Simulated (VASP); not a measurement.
Write the native input for VASP 6.6.1 that does the following.

```yaml
Task: single point
Functional: PBEsol
Dispersion: D3(BJ)
Potentials_or_basis: VASP PAW PBE potentials, release 64 (Se, In_d)
Cutoff: 400 eV
k_mesh: 12 × 12 × 1
Occupations: gaussian, width 0.04 eV
Spin: no spin polarisation
Dipole_correction: yes
Further_INCAR_settings: ALGO = Normal; EDIFF = 1e-06; NBANDS = 27; NELMDL = -8
```

The structure of InSe lies in POSCAR:

```
InSe
1.0
    3.9636347986      0.0000000000      0.0000000000
   -1.9818173993      3.4326084269      0.0000000000
    0.0000000000      0.0000000000     30.3100000000
Se In
2 2
Direct
    0.6666666667      0.3333333333      0.2535519725
    0.6666666667      0.3333333333      0.4295090679
    0.3333333333      0.6666666667      0.2961937402
    0.3333333333      0.6666666667      0.3870043487
```

The input as run:

INCAR

```
SYSTEM = InSe
ALGO = Normal
DIPOL = 0.5 0.5 0.342
EDIFF = 1E-6
ENCUT = 400
GGA = PS
GGA_COMPAT = .FALSE.
IDIPOL = 3
ISIF = 2
ISMEAR = 0
IVDW = 12
LASPH = .TRUE.
LCHARG = .FALSE.
LDIPOL = .TRUE.
LREAL = .FALSE.
LWAVE = .FALSE.
NBANDS = 27
NELM = 120
NELMDL = -8
PREC = Accurate
SIGMA = 0.04
```

KPOINTS

```
k-points
0
G
  12 12 1
  0 0 0
```

Potentials or basis: VASP PAW PBE potentials, release 64 (Se, In_d).

The run is started by

```console
$ cat potpaw_PBE.64/Se/POTCAR potpaw_PBE.64/In_d/POTCAR > POTCAR
$ mpirun -np 1 vasp_std > vasp.out
```

It gave:

```json
{
  "Largest force": "0.054 eV/Å",
  "Band gap on the k mesh": "1.77 eV (least direct gap 1.85 eV)",
  "Dispersion energy per atom": "-0.207 eV"
}
```

Caveat: the PAW data sets were made with another functional, which shifts forces and pressure a little; spin-orbit coupling is left out, which moves the levels of the heavy elements.

It took 6.8 min on 1 thread of Intel Xeon 8259CL, on a shared host, peak memory 0.48 GiB.
